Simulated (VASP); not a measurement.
Here is a VASP 6.6.1 calculation.

File INCAR:

```
SYSTEM = AlP
ALGO     = Normal         ! electronic algorithm
EDIFF    = 1E-8           ! SCF threshold, eV
ENCUT    = 500            ! plane-wave cutoff, eV
GGA      = CA             ! functional
GGA_COMPAT= .False.      
IBRION   = 8              ! ionic algorithm
ISIF     = 2              ! what is computed and relaxed
ISMEAR   = 0              ! smearing method
LASPH    = .True.         ! aspherical terms in the spheres
LCHARG   = .False.        ! write CHGCAR
LEPSILON = .True.         ! dielectric tensor by DFPT
LREAL    = .False.        ! projectors in reciprocal space
LWAVE    = .False.        ! write WAVECAR
NELM     = 120            ! most SCF steps
NSW      = 1              ! ionic steps
PREC     = Accurate       ! precision mode
SIGMA    = 0.01           ! smearing width, eV
```

Contents of KPOINTS:

```
k-points
0
Gamma
  8 8 8
  0 0 0
```

POSCAR

```
AlP
1.0
    0.0000000000      2.7364837100      2.7364837100
    2.7364837100      0.0000000000      2.7364837100
    2.7364837100      2.7364837100      0.0000000000
Al P
1 1
Direct
    0.0000000000      0.0000000000      0.0000000000
    0.2500000000      0.2500000000      0.2500000000
```

Potentials or basis: VASP PAW LDA potentials, release 64 (Al, P).

Run with:

```bash
$ cat potpaw_LDA.64/Al/POTCAR potpaw_LDA.64/P/POTCAR > POTCAR
$ mpirun -np 1 vasp_std > vasp.out
```

**Question.** What does it give for the electronic dielectric tensor (diagonal)?

**Answer.** 8.63.

**Question.** Predict the Born charges (mean of the diagonal).

**Answer.** Al +2.24; P -2.24 e.

**Question.** Predict the highest phonon frequency at Γ, LO-TO splitting left out.

**Answer.** 429 cm⁻¹.

Electronic dielectric tensor:
```
8.63 0.00 0.00
0.00 8.63 0.00
0.00 0.00 8.63
```

Caveat: the cell stands under pressure or tension, which shifts response properties.

Timing: the LDA phonon run behind this needed 4.1 min on one MPI rank of AMD EPYC 7R43 (Zen 3). The host was shared with other jobs.
